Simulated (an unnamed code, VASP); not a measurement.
**Ni: VASP beside the unnamed code**

```
Ni
1.0
     2.40389    0.00000    0.00000
     0.00000    2.40389    0.00000
     0.00000    0.00000    3.39609
Ni
2
Direct
  0.00000 0.00000 0.00000
  0.50000 0.50000 0.50000
```

Alike in both runs: task single point; functional RPBE; k mesh 20 × 20 × 15; occupations fermi-dirac, width 0.05 eV; collinear spin.

|  | VASP | unnamed code |
| --- | --- | --- |
| version | VASP 6.6.1 | unnamed code |
| potentials or method | VASP PAW PBE potentials, release 64 (Ni) | plane waves (420 eV) with PAW, scalar-relativistic |
| plane-wave cutoff (eV) | 520 | 420 |
| valence electrons in the cell | 20 | 36 |

The unnamed code gave:

| Item | Value |
| --- | --- |
| net moment per atom (μB) | 0.62 |
| size of the moment on the site where the two differ most (μB) | 0.65 |

What did VASP give for the same quantities?

net moment per atom (μB): 0.61; size of the moment on the site where the two differ most (μB): 0.61.

VASP's potentials were made for PBE, not for RPBE. Site moments also hang on the region over which each program counts them. VASP's potentials hold 20 valence electrons a cell and the unnamed code's 36, so a difference there can come from the potentials and not from the codes.
